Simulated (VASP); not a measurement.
A run of VASP 6.6.1:

POSCAR

```
Al2O3
1.0
    2.3793212207      1.3737017472      4.3317945566
   -2.3793212207      1.3737017472      4.3317945566
    0.0000000000     -2.7474034945      4.3317945566
Al O
4 6
Direct
    0.3519098052      0.3519098052      0.3519098052
    0.1480901948      0.1480901948      0.1480901948
    0.6480901948      0.6480901948      0.6480901948
    0.8519098052      0.8519098052      0.8519098052
    0.5563680095      0.9436319905      0.2500000000
    0.2500000000      0.5563680095      0.9436319905
    0.9436319905      0.2500000000      0.5563680095
    0.4436319905      0.0563680095      0.7500000000
    0.7500000000      0.4436319905      0.0563680095
    0.0563680095      0.7500000000      0.4436319905
```

File INCAR.step1:

```
ALGO     = Normal         # electronic algorithm
EDIFF    = 1E-5           # SCF threshold, eV
ENCUT    = 520            # plane-wave cutoff, eV
GGA      = PE             # functional
ISIF     = 2              # what is computed and relaxed
ISMEAR   = 0              # smearing method
KPAR     = 2            
LASPH    = True           # aspherical terms in the spheres
LCHARG   = False          # write CHGCAR
LREAL    = False          # projectors in reciprocal space
LWAVE    = True           # write WAVECAR
NBANDS   = 35             # bands
NELM     = 80             # most SCF steps
PREC     = Accurate       # precision mode
SIGMA    = 0.01           # smearing width, eV
```

File INCAR.step2:

```
AEXX     = 0.1            # exact-exchange fraction
ALGO     = Normal         # electronic algorithm
EDIFF    = 1E-6           # SCF threshold, eV
ENCUT    = 520            # plane-wave cutoff, eV
ISIF     = 2              # what is computed and relaxed
ISMEAR   = 0              # smearing method
ISTART   = 1            
KPAR     = 2            
LASPH    = True           # aspherical terms in the spheres
LCHARG   = False          # write CHGCAR
LHFCALC  = True           # exact exchange
LMIXTAU  = True         
LREAL    = False          # projectors in reciprocal space
LWAVE    = False          # write WAVECAR
METAGGA  = R2SCAN         # meta-GGA
NBANDS   = 35             # bands
NELM     = 80             # most SCF steps
PREC     = Accurate       # precision mode
PRECFOCK = Fast         
SIGMA    = 0.01           # smearing width, eV
```

Contents of KPOINTS:

```
k-points
0
Gamma
  4 4 4
```

Potentials or basis: VASP PAW PBE potentials, release 64 (Al, O).

Launch:

```console
$ cat potpaw_PBE.64/Al/POTCAR potpaw_PBE.64/O/POTCAR > POTCAR
$ cp INCAR.step1 INCAR
$ mpirun -np 2 vasp_std > vasp.out
$ cp INCAR.step2 INCAR
$ mpirun -np 2 vasp_std > vasp.out
```

Hardware: 2 MPI ranks on Intel(R) Xeon(R) Platinum 8259CL CPU @ 2.50GHz (Skylake/Cascade Lake), on a shared host.

Q: Estimate the wall time of this run.

A: It took 74 min on 2 MPI ranks on Intel(R) Xeon(R) Platinum 8259CL CPU @ 2.50GHz (Skylake/Cascade Lake), on a shared host, peak memory 0.28 GiB a rank. Counts: k points 13.
